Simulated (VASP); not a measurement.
A run of VASP 6.6.1:

File INCAR:

```
SYSTEM = SiSeS
ALGO     = Normal         ! electronic algorithm
DIPOL    = 0.5 0.5 0.500
EDIFF    = 1E-6           ! SCF threshold, eV
ENCUT    = 400            ! plane-wave cutoff, eV
GGA      = PE             ! functional
GGA_COMPAT= .False.      
IDIPOL   = 3            
ISIF     = 2              ! what is computed and relaxed
ISMEAR   = 0              ! smearing method
IVDW     = 12             ! dispersion correction
LASPH    = .True.         ! aspherical terms in the spheres
LCHARG   = .True.         ! write CHGCAR
LDIPOL   = .True.       
LELF     = .True.         ! ELF
LREAL    = .False.        ! projectors in reciprocal space
LVACPOTAV= .True.       
LVHAR    = .True.       
LWAVE    = .False.        ! write WAVECAR
NBANDS   = 15             ! bands
NELM     = 120            ! most SCF steps
NELMDL   = -8           
PREC     = Accurate       ! precision mode
SIGMA    = 0.05           ! smearing width, eV
```

The input KPOINTS:

```
k-points
0
Gamma
  12 12 1
  0 0 0
```

File POSCAR:

```
SiSeS
1.0
    3.3719364921      0.0000000000      0.0000000000
   -1.6859682461      2.9201826621      0.0000000000
    0.0000000000      0.0000000000     19.5970409175
Si S Se
1 1 1
Direct
    0.0000000000      0.0000000000      0.5025872807
    0.3333333333      0.6666666667      0.5692016203
    0.6666666667      0.3333333333      0.4282110990
```

Potentials or basis: VASP PAW PBE potentials, release 64 (Si, S, Se).

The run is started by

```bash
$ cat potpaw_PBE.64/Si/POTCAR potpaw_PBE.64/S/POTCAR potpaw_PBE.64/Se/POTCAR > POTCAR
$ mpirun -np 1 vasp_std > vasp.out
```

Hardware: 1 thread of Intel(R) Xeon(R) Platinum 8375C CPU @ 2.90GHz (Ice Lake), with other jobs on the host.

Question: Estimate the wall time of this run.

Answer: Wall time 55 s on 1 thread of Intel(R) Xeon(R) Platinum 8375C CPU @ 2.90GHz (Ice Lake), with other jobs on the host, peak memory 0.27 GiB. Counts: scf iterations 25, k points 19.
